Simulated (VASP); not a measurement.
# ZrB in VASP: notebook

ZrB is run at these levels: PBE; tasks: single point, relaxation of cell and atoms.

Everything below comes from runs of VASP 6.6.1. Logs are shortened: lines on timing, memory, paths and dates and some standing lists are left out, and cuts for length are marked.

## Step 1: The cell of the first run

The typed cell holds 2 atoms: a = 3.171 Å, b = 3.169 Å, c = 2.734 Å, α = 90.00°, β = 90.00°, γ = 90.00°.

The cell was built from a structure type or drawn by symmetry, and may not be a known phase.

## Step 2: Single point, PBE

Input file INCAR:

```
PREC     = Accurate       # precision mode
ENCUT    = 520            # plane-wave cutoff, eV
EDIFF    = 1E-6           # SCF threshold, eV
ISMEAR   = 0              # smearing method
SIGMA    = 0.1            # smearing width, eV
LREAL    = F              # projectors in reciprocal space
LASPH    = T              # aspherical terms in the spheres
NELM     = 100            # most SCF steps
ALGO     = Normal         # electronic algorithm
ISIF     = 2              # what is computed and relaxed
LWAVE    = F              # write WAVECAR
LCHARG   = F              # write CHGCAR
GGA      = PE             # functional
NBANDS   = 14             # bands
```

Input file KPOINTS:

```
regular mesh
0
Gamma
  6 6 6
```

Input file POSCAR:

```
ZrB
1.0
    3.1713326510      0.0000000000      0.0000000000
    0.0000000000      3.1694237517      0.0000000000
    0.0000000000      0.0000000000      2.7342620460
Zr B
1 1
Direct
    0.0000000000      0.5000000000      0.2058360136
    0.5000000000      0.0000000000      0.7056510464
```

Potentials or basis: VASP PAW PBE potentials, release 64 (Zr_sv, B).

Launch:

```bash
> cat potpaw_PBE.64/Zr_sv/POTCAR potpaw_PBE.64/B/POTCAR > POTCAR
> mpirun -np 1 vasp_std > vasp.out
```

OUTCAR:

```text
PREC = Accurate
   ENCUT = 520
   EDIFF = 1E-6
   ISMEAR = 0
   LREAL = F
   LASPH = T
   NELM = 100
   ISIF = 2
   GGA = PE

 ion  position               nearest neighbor table
   1  0.000  0.500  0.206-   2 2.63   2 2.63   2 2.63   2 2.63   2 2.63   2 2.63   2 2.63   2 2.63

   2  0.500  0.000  0.706-   1 2.63   1 2.63   1 2.63   1 2.63   1 2.63   1 2.63   1 2.63   1 2.63

  LATTYP: Found a simple orthorhombic cell.
 ALAT       =     2.7342620460
 B/A-ratio  =     1.1591514267
 C/A-ratio  =     1.1598495673

  Lattice vectors:

 A1 = (   0.0000000000,   0.0000000000,  -2.7342620460)
 A2 = (   0.0000000000,   3.1694237517,   0.0000000000)
 A3 = (   3.1713326510,   0.0000000000,   0.0000000000)

Analysis of symmetry for initial positions (statically):
=====================================================================
 Subroutine PRICEL returns:
 Original cell was already a primitive cell.

 Routine SETGRP: Setting up the symmetry group for a
 simple orthorhombic supercell.

 Subroutine GETGRP returns: Found  4 space group operations
 (whereof  4 operations were pure point group operations)
 out of a pool of  8 trial point group operations.

The static configuration has the point symmetry C_2v.

Analysis of symmetry for dynamics (positions and initial velocities):
=====================================================================
 Subroutine PRICEL returns:
 Original cell was already a primitive cell.

 Routine SETGRP: Setting up the symmetry group for a
 simple orthorhombic supercell.

 Subroutine GETGRP returns: Found  4 space group operations
 (whereof  4 operations were pure point group operations)
 out of a pool of  8 trial point group operations.

The dynamic configuration has the point symmetry C_2v.

 Subroutine INISYM returns: Found  4 space group operations
 (whereof  4 operations are pure point group operations),
 and found     1 'primitive' translations

----------------------------------------------------------------------------------------

                                     Primitive cell

  volume of cell :      27.4829

  direct lattice vectors                    reciprocal lattice vectors
     3.171332651  0.000000000  0.000000000     0.315324852  0.000000000  0.000000000
     0.000000000  3.169423752  0.000000000     0.000000000  0.315514768  0.000000000
     0.000000000  0.000000000  2.734262046     0.000000000  0.000000000  0.365729394

  length of vectors
     3.171332651  3.169423752  2.734262046     0.315324852  0.315514768  0.365729394

  position of ions in fractional coordinates (direct lattice)
     0.000000000  0.500000000  0.205836014
     0.500000000  0.000000000  0.705651046

  ion indices of the primitive-cell ions
   primitive index   ion index
                 1           1
                 2           2

----------------------------------------------------------------------------------------

 KPOINTS: regular mesh

Automatic generation of k-mesh.
 Grid dimensions read from file:
 generate k-points for:    6    6    6

 Generating k-lattice:

  Cartesian coordinates                     Fractional coordinates (reciprocal lattice)
     0.052554142  0.000000000  0.000000000     0.166666667  0.000000000  0.000000000
     0.000000000  0.052585795  0.000000000     0.000000000  0.166666667  0.000000000
     0.000000000  0.000000000  0.060954899     0.000000000  0.000000000  0.166666667

  Length of vectors
     0.052554142  0.052585795  0.060954899

  Shift w.r.t. Gamma in fractional coordinates (k-lattice)
     0.000000000  0.000000000  0.000000000

 Subroutine IBZKPT returns following result:
 ===========================================

 Found     64 irreducible k-points:

 Following reciprocal coordinates:
            Coordinates               Weight
  0.000000  0.000000  0.000000      1.000000
  0.166667  0.000000  0.000000      2.000000
  0.333333  0.000000  0.000000      2.000000
  0.500000  0.000000  0.000000      1.000000
  0.000000  0.166667  0.000000      2.000000
  0.166667  0.166667  0.000000      4.000000
[... 16 lines left out ...]
  0.333333  0.166667  0.166667      8.000000
  0.500000  0.166667  0.166667      4.000000
 [... further k-points ...]
   k-points           NKPTS =     64   k-points in BZ     NKDIM =     64   number of bands    NBANDS=     14
   number of dos      NEDOS =    301   number of ions     NIONS =      2
   total plane-waves  NPLWV =  11520
   dimension x,y,z NGX =    24 NGY =   24 NGZ =   20
   dimension x,y,z NGXF=    48 NGYF=   48 NGZF=   40
   ions per type =               1   1
   NGX,Y,Z   is equivalent  to a cutoff of  12.58, 12.59, 12.16 a.u.
   NGXF,Y,Z  is equivalent  to a cutoff of  25.16, 25.18, 24.32 a.u.
 SYSTEM =  unknown system
   PREC   = accura    normal or accurate (medium, high low for compatibility)
   ISTART =      0    job   : 0-new  1-cont  2-samecut
   ICHARG =      2    charge: 1-file 2-atom 10-const
   ISPIN  =      1    spin polarized calculation?
   LNONCOLLINEAR =      F non collinear calculations
   LSORBIT =      F    spin-orbit coupling
   LASPH  =      T    aspherical Exc in radial PAW
   ENCUT  =  520.0 eV  38.22 Ry    6.18 a.u.   5.90  5.89  5.08*2*pi/ulx,y,z
   NELM   =    100;   NELMIN=  2; NELMDL= -5     # of ELM steps
   EDIFF  = 0.1E-05   stopping-criterion for ELM
   LREAL  =      F    real-space projection
   EDIFFG = 0.1E-04   stopping-criterion for IOM
   NSW    =      0    number of steps for IOM
   IBRION =     -1    ionic relax: 0-MD 1-quasi-New 2-CG
   NFREE  =      0    steps in history (QN), initial steepest desc. (CG)
   ISIF   =      2    stress and relaxation
   ISYM   =      2    0-nonsym 1-usesym 2-fastsym
   POTIM  = 0.5000    time-step for ionic-motion
   TEBEG  =    0.0;   TEEND  =   0.0 temperature during run
   PSTRESS=    0.0 pullay stress
   NELECT =      15.0000    total number of electrons
   NUPDOWN=      -1.0000    fix difference up-down
   EMIN   =  10.00;   EMAX   =-10.00  energy-range for DOS
   EFERMI =   0.00;   METHOD = LEGACY
   ISMEAR =     0;   SIGMA  =   0.10  broadening in eV -4-tet -1-fermi 0-gaus
   EFERMI_NEDOS =   21; number of points for ismear=-14 and -15
   IALGO  =     38    algorithm
   IMIX   =      4    mixing-type and parameters
     AMIX     =   0.40;   BMIX     =  1.00
     AMIX_MAG =   1.60;   BMIX_MAG =  1.00
  volume/ion in A,a.u.               =      13.74        92.73
  Fermi-wavevector in a.u.,A,eV,Ry     =   1.337882  2.528231 24.353455  1.789928
  Thomas-Fermi vector in A             =   2.466396
   LORBIT       =      0    0 simple, 1 ext, 2 COOP (PROOUT), +10 PAW based schemes
   GGA     = PE    functional components
   LHFCALC =     F    Hartree Fock is set to
   AEXX    =    0.0000 exact exchange contribution
   IVDW    =     0    specifies the selected vdW correction
   LEPSILON=     F    determine dielectric tensor
   LRPA    =     F    only Hartree local field effects (RPA)
 non-spin polarized calculation
 Gauss-broadening in eV      SIGMA  =   0.10
  energy-cutoff  :      520.00
  volume of cell :       27.48
 maximum number of plane-waves:       760
 NGX is ok and might be reduce to    24
   NGX = 11   NGY = 11   NGZ = 11

 number of electron      15.0000000 magnetization

 Free energy of the ion-electron system (eV)
  ---------------------------------------------------
  ext. energy  EPLUGINS =         0.00000000
  ---------------------------------------------------
  free energy    TOTEN  =       -15.08154686 eV

  energy without entropy =      -15.07217321  energy(sigma->0) =      -15.07686003

 E-fermi :   9.5199     XC(G=0): -11.8649

 val. band max:        9.5092087115   @ k =   0.3333   0.1667   0.1667
 cond. band min:       9.5775730560   @ k =   0.5000   0.1667   0.1667
 fundamental gap:      0.0683643445
 Fermi energy:         9.5198703070

 k-point     1 :       0.0000    0.0000    0.0000
  band No.  band energies     occupation
      1     -39.1277      2.00000
      2     -16.9130      2.00000
      3     -16.9116      2.00000
      4     -16.1897      2.00000
      5      -0.1856      2.00000
      6       7.5332      2.00000
      7       7.5588      2.00000
      8      11.2001      0.00000
      9      11.2092      0.00000
     10      13.1512      0.00000
     11      13.9814      0.00000
     12      14.8863      0.00000
     13      14.8902      0.00000
     14      19.5605      0.00000

 k-point     2 :       0.1667    0.0000    0.0000
  band No.  band energies     occupation
      1     -39.1131      2.00000
      2     -17.0879      2.00000
      3     -16.8942      2.00000
      4     -16.1774      2.00000
      5       0.3064      2.00000
      6       7.1864      2.00000
      7       7.7000      2.00000
      8       9.9334      0.00000
      9      11.2976      0.00000
     10      12.7855      0.00000
     11      14.7571      0.00000
     12      14.9548      0.00000
     13      16.1891      0.00000
     14      20.1638      0.00000

 k-point     3 :       0.3333    0.0000    0.0000
  band No.  band energies     occupation
      1     -39.0836      2.00000
      2     -17.4221      2.00000
      3     -16.8591      2.00000
      4     -16.1527      2.00000
      5       1.5787      2.00000
      6       5.6592      2.00000
      7       8.0364      2.00000
      8       8.6379      2.00000
      9      11.6770      0.00000
     10      12.8600      0.00000
     11      15.0882      0.00000
     12      17.0341      0.00000
     13      17.6431      0.00000
     14      19.1595      0.00000

 k-point     4 :       0.5000    0.0000    0.0000
  band No.  band energies     occupation
      1     -39.0687      2.00000
      2     -17.5822      2.00000
      3     -16.8415      2.00000
      4     -16.1402      2.00000
      5       2.8475      2.00000
      6       4.1864      2.00000
      7       8.1664      2.00000
      8       8.2209      2.00000
      9      11.2711      0.00000
     10      14.5888      0.00000
     11      15.1573      0.00000
     12      17.8368      0.00000
     13      18.3275      0.00000
     14      18.4574      0.00000

 k-point     5 :       0.0000    0.1667    0.0000
  band No.  band energies     occupation
      1     -39.1130      2.00000
      2     -17.0873      2.00000
      3     -16.8955      2.00000
      4     -16.1773      2.00000
      5       0.3069      2.00000
      6       7.1898      2.00000
      7       7.7005      2.00000
      8       9.9252      0.00000
      9      11.3025      0.00000
     10      12.7869      0.00000
     11      14.7553      0.00000
[... 276 lines left out ...]
 k-point    22 :       0.1667    0.1667    0.1667
  band No.  band energies     occupation
      1     -39.0319      2.00000
      2     -17.0159      2.00000
      3     -16.9927      2.00000
      4     -16.6932      2.00000
      5       1.2371      2.00000
      6       7.5827      2.00000
      7       8.1335      2.00000
      8       9.1368      2.00000
      9      11.1077      0.00000
     10      11.2141      0.00000
     11      15.0910      0.00000
     12      15.3616      0.00000
     13      15.9982      0.00000
     14      20.6844      0.00000

 k-point    23 :       0.3333    0.1667    0.1667
  band No.  band energies     occupation
      1     -39.0032      2.00000
      2     -17.3222      2.00000
      3     -16.9643      2.00000
      4     -16.6604      2.00000
      5       2.1235      2.00000
      6       6.3230      2.00000
      7       7.8128      2.00000
      8       9.5092      1.11985
      9      10.6217      0.00000
     10      12.2636      0.00000
     11      14.5868      0.00000
     12      15.8392      0.00000
     13      17.3163      0.00000
     14      20.4391      0.00000

 k-point    24 :       0.5000    0.1667    0.1667
  band No.  band energies     occupation
      1     -38.9888      2.00000
      2     -17.4743      2.00000
      3     -16.9448      2.00000
      4     -16.6440      2.00000
      5       2.7498      2.00000
      6       5.4212      2.00000
      7       7.6673      2.00000
      8       9.5776      0.41448
      9      10.8802      0.00000
     10      12.6928      0.00000
     11      15.0469      0.00000
     12      15.4437      0.00000
     13      18.2861      0.00000
     14      20.5054      0.00000

 [... further k-points ...]

------------------------ aborting loop because EDIFF is reached ----------------------------------------

  FORCE on cell =-STRESS in cart. coord.  units (eV):
  Direction    XX          YY          ZZ          XY          YZ          ZX
  --------------------------------------------------------------------------------------
  -------------------------------------------------------------------------------------
  Total       -0.0034677      0.0154722      0.0188616      0.0000000      0.0000000      0.0000000
  in kB       -0.2021600      0.9019884      1.0995814      0.0000000      0.0000000      0.0000000
  external PRESSURE =       0.5998032 kB  Pullay stress =       0.0000000 kB

 VOLUME and BASIS-vectors are now :
 -----------------------------------------------------------------------------
  energy-cutoff  :      520.00
  volume of cell :       27.48
      direct lattice vectors                 reciprocal lattice vectors
     3.171332651  0.000000000  0.000000000     0.315324852  0.000000000  0.000000000
     0.000000000  3.169423752  0.000000000     0.000000000  0.315514768  0.000000000
     0.000000000  0.000000000  2.734262046     0.000000000  0.000000000  0.365729394

 POSITION                                       TOTAL-FORCE (eV/Angst)
 -----------------------------------------------------------------------------------
      0.00000      1.58471      0.56281         0.000000      0.000000     -0.001039
      1.58567      0.00000      1.92943         0.000000      0.000000      0.001039
 -----------------------------------------------------------------------------------
    total drift:                                0.000000      0.000000      0.000042

  FREE ENERGIE OF THE ION-ELECTRON SYSTEM (eV)
  ---------------------------------------------------
  free  energy   TOTEN  =       -15.0815468567 eV

  energy  without entropy=      -15.0721732052  energy(sigma->0) =      -15.07686003
```

Run time: 9.8 s. Hardware: 1 thread of AMD EPYC 9R45 (Zen 5), shared host; peak memory 0.12 GiB.

What came out:

```
Free energy            : -15.0815 eV
Pressure               : 0.1 GPa
Band gap on the k mesh : zero (an odd number of electrons rules out a gap without spin polarisation)
```

Levels at points of the mesh, in eV from the Fermi level:
| k point | band 5 | band 6 | band 7 | band 8 | band 9 | band 10 | band 11 | band 12 |
| --- | --- | --- | --- | --- | --- | --- | --- | --- |
| (0.00, 0.00, 0.00) | -9.71 | -1.99 | -1.96 | 1.68 | 1.69 | 3.63 | 4.46 | 5.37 |
| (0.50, 0.00, 0.00) | -6.67 | -5.33 | -1.35 | -1.30 | 1.75 | 5.07 | 5.64 | 8.32 |
| (0.00, 0.50, 0.00) | -6.67 | -5.33 | -1.36 | -1.30 | 1.75 | 5.08 | 5.63 | 8.31 |
| (0.50, 0.50, 0.00) | -7.70 | -1.87 | -1.87 | -1.44 | 3.81 | 3.82 | 5.26 | 5.64 |
| (0.00, 0.00, 0.50) | -5.37 | -5.13 | -1.13 | -1.12 | -0.18 | 4.52 | 7.69 | 7.69 |
| (0.50, 0.00, 0.50) | -6.79 | -2.08 | -0.96 | -0.39 | 1.00 | 2.19 | 3.15 | 5.21 |
| (0.00, 0.50, 0.50) | -6.78 | -2.08 | -0.96 | -0.38 | 1.00 | 2.18 | 3.15 | 5.20 |
| (0.50, 0.50, 0.50) | -4.68 | -4.68 | -4.44 | -2.87 | 6.14 | 7.36 | 7.37 | 7.65 |

Caveat: the k points lie up to 0.38 Å⁻¹ apart, too coarse for converged energies and pressures of a metal.

## Step 3: Single point, PBE, collinear spin

Input file INCAR:

```
PREC = Accurate
ENCUT = 520
EDIFF = 1E-7
ISMEAR = 0
SIGMA = 0.1
LREAL = False
LASPH = True
NELM = 150
ALGO = Normal
ISIF = 2
LWAVE = False
LCHARG = False
ISPIN = 2
MAGMOM = 1 0
LORBIT = 11
LMAXMIX = 4
GGA = PE
NBANDS = 18
```

Input file KPOINTS:

```
Automatic mesh
0
Gamma
  6 6 6
```

Input file POSCAR:

```
ZrB
1.0
    3.1703782013      0.0000000000      0.0000000000
    0.0000000000      3.1703782013      0.0000000000
    0.0000000000      0.0000000000      2.7342620460
Zr B
1 1
Direct
    0.5000000000      0.5000000000      0.0000000000
    0.0000000000      0.0000000000      0.5000000000
```

Potentials or basis: VASP PAW PBE potentials, release 64 (Zr_sv, B).

Launch:

```bash
> cat potpaw_PBE.64/Zr_sv/POTCAR potpaw_PBE.64/B/POTCAR > POTCAR
> mpirun -np 1 vasp_std > vasp.out
```

Wall time 25 s (1 thread of AMD EPYC 9R45 (Zen 5), shared host); peak memory 0.13 GiB.

The run converged. Its results:

```
Free energy                                           : -15.0815 eV
Pressure                                              : 0.1 GPa
Net moment                                            : 0.00 μB per cell
Valence electrons inside the program's atomic spheres : Zr 9.97; B 1.66
```

Stress tensor (GPa, compression positive):
```
0.04 0.00 0.00
0.00 0.04 0.00
0.00 0.00 0.11
```

Levels at points of the mesh, in eV from the Fermi level:
Spin up:
```tsv
k point	band 4	band 5	band 6	band 7	band 8	band 9	band 10	band 11	band 12	band 13
(0.00, 0.00, 0.00)	-25.71	-9.71	-1.99	-1.96	1.68	1.68	3.63	4.46	5.37	5.37
(0.50, 0.00, 0.00)	-25.66	-6.67	-5.33	-1.36	-1.30	1.75	5.08	5.64	8.31	8.81
(0.50, 0.50, 0.00)	-25.62	-7.70	-1.87	-1.87	-1.44	3.82	3.82	5.26	5.64	7.05
(0.00, 0.00, 0.50)	-26.19	-5.37	-5.13	-1.12	-1.12	-0.18	4.52	7.69	7.69	7.72
(0.50, 0.00, 0.50)	-26.14	-6.78	-2.08	-0.96	-0.39	1.00	2.18	3.15	5.21	6.77
(0.50, 0.50, 0.50)	-26.68	-4.68	-4.68	-4.44	-2.87	6.14	7.36	7.36	7.65	8.70
```
Spin down:
| k point | band 4 | band 5 | band 6 | band 7 | band 8 | band 9 | band 10 | band 11 | band 12 | band 13 |
| --- | --- | --- | --- | --- | --- | --- | --- | --- | --- | --- |
| (0.00, 0.00, 0.00) | -25.71 | -9.71 | -1.99 | -1.96 | 1.68 | 1.68 | 3.63 | 4.46 | 5.37 | 5.37 |
| (0.50, 0.00, 0.00) | -25.66 | -6.67 | -5.33 | -1.36 | -1.30 | 1.75 | 5.08 | 5.64 | 8.31 | 8.81 |
| (0.50, 0.50, 0.00) | -25.62 | -7.70 | -1.87 | -1.87 | -1.44 | 3.82 | 3.82 | 5.26 | 5.64 | 7.05 |
| (0.00, 0.00, 0.50) | -26.19 | -5.37 | -5.13 | -1.12 | -1.12 | -0.18 | 4.52 | 7.69 | 7.69 | 7.72 |
| (0.50, 0.00, 0.50) | -26.14 | -6.78 | -2.08 | -0.96 | -0.39 | 1.00 | 2.19 | 3.15 | 5.21 | 6.77 |
| (0.50, 0.50, 0.50) | -26.68 | -4.68 | -4.68 | -4.44 | -2.87 | 6.14 | 7.36 | 7.36 | 7.65 | 8.70 |

Caveat: the k points lie up to 0.38 Å⁻¹ apart.

## Step 4: Single point, PBE

Input file INCAR:

```
SYSTEM = ZrB
PREC = Accurate
ENCUT = 520
EDIFF = 1E-6
ISMEAR = 0
SIGMA = 0.1
LREAL = .False.
LASPH = .True.
NELM = 100
ALGO = Normal
ISIF = 2
LWAVE = .False.
LCHARG = .False.
GGA = PE
NBANDS = 14
```

Input file KPOINTS:

```
Automatic mesh
0
Gamma
  18 18 20
  0 0 0
```

Input file POSCAR:

```
ZrB
1.0
    3.1766269154      0.0000000000      0.0000000000
    0.0000000000      3.1766269154      0.0000000000
    0.0000000000      0.0000000000      2.7190076780
Zr B
1 1
Direct
    0.5000000000      0.5000000000      0.0000000000
    0.0000000000      0.0000000000      0.5000000000
```

Launch:

```bash
> cat potpaw_PBE.64/Zr_sv/POTCAR potpaw_PBE.64/B/POTCAR > POTCAR
> mpirun -np 1 vasp_std > vasp.out
```

It took 82 s on 1 thread of AMD EPYC 9R45 (Zen 5), shared host; peak memory 0.3 GiB.

The run converged. Its results:

```
Free energy            : -15.1183 eV
Pressure               : 0.1 GPa
Band gap on the k mesh : zero (an odd number of electrons rules out a gap without spin polarisation)
```

Stress tensor (GPa, compression positive):
```
0.07 0.00 0.00
0.00 0.07 0.00
0.00 0.00 0.17
```

Levels at points of the mesh, in eV from the Fermi level:
| k point | band 6 | band 7 | band 8 | band 9 | band 10 | band 11 |
| --- | --- | --- | --- | --- | --- | --- |
| (0.00, 0.00, 0.00) | -1.92 | -1.91 | 1.70 | 1.70 | 3.65 | 4.63 |
| (0.50, 0.00, 0.00) | -5.28 | -1.35 | -1.24 | 1.94 | 5.09 | 5.77 |
| (0.50, 0.50, 0.00) | -1.83 | -1.83 | -1.37 | 3.98 | 3.98 | 5.42 |
| (0.00, 0.00, 0.50) | -5.06 | -1.09 | -1.09 | -0.09 | 4.57 | 7.72 |
| (0.50, 0.00, 0.50) | -2.05 | -0.87 | -0.30 | 1.01 | 2.25 | 3.19 |
| (0.50, 0.50, 0.50) | -4.62 | -4.38 | -2.79 | 6.18 | 7.41 | 7.41 |

(Part 1 of 2 ends here.)
